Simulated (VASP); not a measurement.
# CdTe (F-43m) in VASP: a series of runs

CdTe is run at these levels: LDA; tasks: single point.

Everything below comes from runs of VASP 6.6.1. Logs are shortened: lines on timing, memory, paths and dates and some standing lists are left out, and cuts for length are marked.

## 1. The cell of the first run

Symmetry: F-43m, No. 216, cubic system. Conventional cell: a = 6.409 Å, b = 6.409 Å, c = 6.409 Å, α = 90.00°, β = 90.00°, γ = 90.00°. Within 3.7 Å of Cd (site symmetry -43m) lie 4 Te at 2.78 Å. Within 3.7 Å of Te (site symmetry -43m) lie 4 Cd at 2.78 Å.

## 2. Single point, LDA

The input, INCAR:

```
PREC = Accurate ; ENCUT = 500
EDIFF = 1E-6 ; ISMEAR = 0
SIGMA = 0.01 ; LREAL = F
LASPH = T ; NELM = 120
ALGO = Normal ; ISIF = 2
LWAVE = F ; LCHARG = T
LELF = T ; LVHAR = T
NBANDS = 16 ; GGA_COMPAT = F
```

The input, KPOINTS:

```
regular mesh
0
Gamma
  8 8 8
```

The input, POSCAR:

```
CdTe
1.0
    0.0000000000      3.2046108984      3.2046108984
    3.2046108984      0.0000000000      3.2046108984
    3.2046108984      3.2046108984      0.0000000000
Cd Te
1 1
Direct
    0.0000000000      0.0000000000      0.0000000000
    0.2500000000      0.2500000000      0.2500000000
```

Potentials or basis: VASP PAW LDA potentials, release 64 (Cd, Te).

Started as:

```bash
$ cat potpaw_LDA.64/Cd/POTCAR potpaw_LDA.64/Te/POTCAR > POTCAR
$ mpirun -np 1 vasp_std > vasp.out
```

OUTCAR:

```text
PREC = Accurate
   ENCUT = 500
   EDIFF = 1E-6
   ISMEAR = 0
   LREAL = F
   LASPH = T
   NELM = 120
   ISIF = 2

 ion  position               nearest neighbor table
   1  0.000  0.000  0.000-   2 2.78   2 2.78   2 2.78   2 2.78
   2  0.250  0.250  0.250-   1 2.78   1 2.78   1 2.78   1 2.78

  LATTYP: Found a face centered cubic cell.
 ALAT       =     6.4092217968

  Lattice vectors:

 A1 = (   0.0000000000,   3.2046108984,   3.2046108984)
 A2 = (   3.2046108984,   0.0000000000,   3.2046108984)
 A3 = (   3.2046108984,   3.2046108984,   0.0000000000)

Analysis of symmetry for initial positions (statically):
=====================================================================
 Subroutine PRICEL returns:
 Original cell was already a primitive cell.

 Routine SETGRP: Setting up the symmetry group for a
 face centered cubic supercell.

 Subroutine GETGRP returns: Found 24 space group operations
 (whereof 24 operations were pure point group operations)
 out of a pool of 48 trial point group operations.

The static configuration has the point symmetry T_d .

Analysis of symmetry for dynamics (positions and initial velocities):
=====================================================================
 Subroutine PRICEL returns:
 Original cell was already a primitive cell.

 Routine SETGRP: Setting up the symmetry group for a
 face centered cubic supercell.

 Subroutine GETGRP returns: Found 24 space group operations
 (whereof 24 operations were pure point group operations)
 out of a pool of 48 trial point group operations.

The dynamic configuration has the point symmetry T_d .

 Subroutine INISYM returns: Found 24 space group operations
 (whereof 24 operations are pure point group operations),
 and found     1 'primitive' translations

----------------------------------------------------------------------------------------

                                     Primitive cell

  volume of cell :      65.8197

  direct lattice vectors                    reciprocal lattice vectors
     0.000000000  3.204610898  3.204610898    -0.156025182  0.156025182  0.156025182
     3.204610898  0.000000000  3.204610898     0.156025182 -0.156025182  0.156025182
     3.204610898  3.204610898  0.000000000     0.156025182  0.156025182 -0.156025182

  length of vectors
     4.532004195  4.532004195  4.532004195     0.270243543  0.270243543  0.270243543

[... 78 lines left out ...]
   ENCUT  =  500.0 eV  36.75 Ry    6.06 a.u.   8.26  8.26  8.26*2*pi/ulx,y,z
   NELM   =    120;   NELMIN=  2; NELMDL= -5     # of ELM steps
   EDIFF  = 0.1E-05   stopping-criterion for ELM
   LREAL  =      F    real-space projection
   EDIFFG = 0.1E-04   stopping-criterion for IOM
   NSW    =      0    number of steps for IOM
   IBRION =     -1    ionic relax: 0-MD 1-quasi-New 2-CG
   NFREE  =      0    steps in history (QN), initial steepest desc. (CG)
   ISIF   =      2    stress and relaxation
   ISYM   =      2    0-nonsym 1-usesym 2-fastsym
   POTIM  = 0.5000    time-step for ionic-motion
   TEBEG  =    0.0;   TEEND  =   0.0 temperature during run
   PSTRESS=    0.0 pullay stress
   NELECT =      18.0000    total number of electrons
   NUPDOWN=      -1.0000    fix difference up-down
   EMIN   =  10.00;   EMAX   =-10.00  energy-range for DOS
   EFERMI =   0.00;   METHOD = LEGACY
   ISMEAR =     0;   SIGMA  =   0.01  broadening in eV -4-tet -1-fermi 0-gaus
   EFERMI_NEDOS =   21; number of points for ismear=-14 and -15
   IALGO  =     38    algorithm
   IMIX   =      4    mixing-type and parameters
     AMIX     =   0.40;   BMIX     =  1.00
     AMIX_MAG =   1.60;   BMIX_MAG =  1.00
  volume/ion in A,a.u.               =      32.91       222.09
  Fermi-wavevector in a.u.,A,eV,Ry     =   1.062626  2.008072 15.363340  1.129174
  Thomas-Fermi vector in A             =   2.198083
   LORBIT       =      0    0 simple, 1 ext, 2 COOP (PROOUT), +10 PAW based schemes
   GGA     = CA    functional components
   LHFCALC =     F    Hartree Fock is set to
   AEXX    =    0.0000 exact exchange contribution
   IVDW    =     0    specifies the selected vdW correction
   LEPSILON=     F    determine dielectric tensor
   LRPA    =     F    only Hartree local field effects (RPA)
 non-spin polarized calculation
 Gauss-broadening in eV      SIGMA  =   0.01
  energy-cutoff  :      500.00
  volume of cell :       65.82
 maximum number of plane-waves:      1700
 NGX is ok and might be reduce to    36

 number of electron      17.9999995 magnetization

 Free energy of the ion-electron system (eV)
  ---------------------------------------------------
  ext. energy  EPLUGINS =         0.00000000
  ---------------------------------------------------
  free energy    TOTEN  =        -6.05085903 eV

  energy without entropy =       -6.05085903  energy(sigma->0) =       -6.05085903

 E-fermi :   2.5263     XC(G=0):  -9.0914

 val. band max:        2.4695161051   @ k =   0.0000   0.0000   0.0000
 cond. band min:       3.1240212555   @ k =   0.0000   0.0000   0.0000
 fundamental gap:      0.6545051503
 Fermi energy:         2.5263059160

 k-point     1 :       0.0000    0.0000    0.0000
  band No.  band energies     occupation
      1      -8.9682      2.00000
      2      -5.9437      2.00000
      3      -5.9437      2.00000
      4      -5.9437      2.00000
      5      -5.6539      2.00000
      6      -5.6539      2.00000
[... 433 lines left out ...]
      3      -5.8318      2.00000
      4      -5.6729      2.00000
      5      -5.6487      2.00000
      6      -5.1779      2.00000
[... 8 lines left out ...]
     15      12.4831      0.00000
     16      13.0597      0.00000

 [... further k-points ...]

------------------------ aborting loop because EDIFF is reached ----------------------------------------

  FORCE on cell =-STRESS in cart. coord.  units (eV):
  Direction    XX          YY          ZZ          XY          YZ          ZX
  --------------------------------------------------------------------------------------
  -------------------------------------------------------------------------------------
  Total        0.1055419      0.1055419      0.1055419      0.0000000      0.0000000      0.0000000
  in kB        2.5690925      2.5690925      2.5690925      0.0000000      0.0000000      0.0000000
  external PRESSURE =       2.5690925 kB  Pullay stress =       0.0000000 kB

 VOLUME and BASIS-vectors are now :
 -----------------------------------------------------------------------------
  energy-cutoff  :      500.00
  volume of cell :       65.82
      direct lattice vectors                 reciprocal lattice vectors
     0.000000000  3.204610898  3.204610898    -0.156025182  0.156025182  0.156025182
     3.204610898  0.000000000  3.204610898     0.156025182 -0.156025182  0.156025182
     3.204610898  3.204610898  0.000000000     0.156025182  0.156025182 -0.156025182

 POSITION                                       TOTAL-FORCE (eV/Angst)
 -----------------------------------------------------------------------------------
      0.00000      0.00000      0.00000        -0.000000     -0.000000      0.000000
      1.60231      1.60231      1.60231         0.000000      0.000000     -0.000000
 -----------------------------------------------------------------------------------
    total drift:                                0.000000      0.000000      0.000000

  FREE ENERGIE OF THE ION-ELECTRON SYSTEM (eV)
  ---------------------------------------------------
  free  energy   TOTEN  =        -6.0508590267 eV

  energy  without entropy=       -6.0508590267  energy(sigma->0) =       -6.05085903
```

OSZICAR:

```text
N       E                     dE             d eps       ncg     rms          rms(c)
DAV:   1     0.977732009524E+02    0.97773E+02   -0.81554E+03   944   0.950E+02
DAV:   2    -0.268993794509E+01   -0.10046E+03   -0.95861E+02  1104   0.233E+02
DAV:   3    -0.625775279261E+01   -0.35678E+01   -0.35624E+01  1112   0.457E+01
DAV:   4    -0.629306168521E+01   -0.35309E-01   -0.35307E-01  1424   0.395E+00
DAV:   5    -0.629314082127E+01   -0.79136E-04   -0.79136E-04  1168   0.177E-01    0.605E+00
DAV:   6    -0.607497024619E+01    0.21817E+00   -0.36914E-01  1168   0.780E+00    0.484E+00
DAV:   7    -0.605301197181E+01    0.21958E-01   -0.92730E-02  1128   0.206E+00    0.177E+00
DAV:   8    -0.605111992168E+01    0.18921E-02   -0.10368E-02  1088   0.121E+00    0.423E-01
DAV:   9    -0.605086534960E+01    0.25457E-03   -0.77377E-04  1120   0.312E-01    0.112E-01
DAV:  10    -0.605085645818E+01    0.88914E-05   -0.86201E-05  1136   0.823E-02    0.521E-02
DAV:  11    -0.605085986299E+01   -0.34048E-05   -0.20731E-05  1144   0.415E-02    0.300E-02
DAV:  12    -0.605085902672E+01    0.83627E-06   -0.18052E-06  1016   0.124E-02
   1 F= -.60508590E+01 E0= -.60508590E+01  d E =-.325764E-18
```

stdout:

```text
POSCAR found type information on POSCAR CdTe
 POSCAR found :  2 types and       2 ions
 scaLAPACK will be used
 LDA part: xc-table for (Slater(with rela. corr.)+CA(PZ))
 , standard interpolation
 POSCAR, INCAR and KPOINTS ok, starting setup
 FFT: planning ... GRIDC
 FFT: planning ... GRID_SOFT
 FFT: planning ... GRID
 WAVECAR not read
 entering main loop
```

It took 22 s on 1 thread of Intel Xeon 8481C, shared host; peak memory 0.18 GiB.

Results:

* Free energy: -6.0509 eV
* Pressure: 0.3 GPa
* Band gap on the k mesh: 0.65 eV

Caveat: semilocal functionals underestimate gaps, and a narrow one can read as zero; spin-orbit coupling is left out, which moves the levels of the heavy elements.

## 3. Single point, LDA

The input, INCAR:

```
ALGO = Normal
EDIFF = 1E-6
ENCUT = 500
GGA_COMPAT = False
ISIF = 2
ISMEAR = 0
LASPH = True
LCHARG = False
LREAL = False
LWAVE = False
NBANDS = 16
NELM = 120
PREC = Accurate
SIGMA = 0.02
```

The input, KPOINTS:

```
k-points
0
Gamma
  8 8 8
```

POSCAR is that of step 2.

Potentials or basis: VASP PAW LDA potentials, release 64 (Cd, Te).

Started as:

```bash
$ cat potpaw_LDA.64/Cd/POTCAR potpaw_LDA.64/Te/POTCAR > POTCAR
$ mpirun -np 1 vasp_std > vasp.out
```

Wall time 21 s (1 thread of Intel Xeon 8481C, shared host); peak memory 0.18 GiB.

The run converged. Its results:

| Quantity | Value |
| --- | --- |
| Free energy | -6.0509 eV |
| Pressure | 0.3 GPa |
| Band gap on the k mesh | 0.65 eV |

Levels at points of the mesh, in eV from the valence-band top:
```tsv
k point	band 5	band 6	band 7	band 8	band 9	band 10	band 11	band 12	band 13	band 14
(0.00, 0.00, 0.00)	-8.12	-8.12	0.00	0.00	0.00	0.65	4.48	4.48	4.48	7.26
(0.50, 0.00, 0.00)	-8.11	-7.75	-4.69	-0.84	-0.84	1.69	5.08	5.08	6.88	8.58
(0.50, 0.50, 0.00)	-8.09	-7.60	-4.54	-2.01	-2.01	2.37	2.54	8.82	9.15	9.15
```

Caveat: semilocal functionals underestimate gaps, and a narrow one can read as zero; spin-orbit coupling is left out, which moves the levels of the heavy elements.
